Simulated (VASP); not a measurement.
A run of VASP 6.6.1 is set up as follows.

The input INCAR:

```
PREC = Accurate
ENCUT = 500
EDIFF = 1E-6
ISMEAR = 0
SIGMA = 0.15
LREAL = F
LASPH = T
NELM = 120
ALGO = Normal
ISIF = 2
LWAVE = F
LCHARG = F
GGA = PE
NBANDS = 24
GGA_COMPAT = F
```

Contents of KPOINTS:

```
regular mesh
0
Gamma
  4 4 3
```

The input POSCAR:

```
PdPtSe2
1.0
    4.3025129994      0.0000000000      0.0000000000
    0.0000000000      4.3025129994      0.0000000000
    0.0000000000      0.0000000000      4.9124261674
Pd Pt Se
1 1 2
Direct
    0.5000000000      0.5000000000      0.5000000000
    0.0000000000      0.0000000000      0.0000000000
    0.0000000000      0.5000000000      0.2422673035
    0.5000000000      0.0000000000      0.7577326965
```

Potentials or basis: VASP PAW PBE potentials, release 64 (Pd, Pt, Se).

Launch:

```console
$ cat potpaw_PBE.64/Pd/POTCAR potpaw_PBE.64/Pt/POTCAR potpaw_PBE.64/Se/POTCAR > POTCAR
$ mpirun -np 1 vasp_std > vasp.out
```

(1) Estimate the pressure.

(2) Estimate the largest force.

(3) Predict the band gap on the k mesh.

## Answers

(1) -0.3 GPa.

(2) 0.065 eV/Å.

(3) zero (bands 16 and 17 overlap by 1.99 eV).

Caveat: the k points lie up to 0.43 Å⁻¹ apart, too coarse for converged energies and pressures of a metal; spin-orbit coupling is left out, which moves the levels of the heavy elements.

Timing: the PBE single point behind this (4 atoms in its input) took 39 s of wall time on one MPI rank of Intel Xeon 8481C. The host was shared with other jobs, which can slow a run.
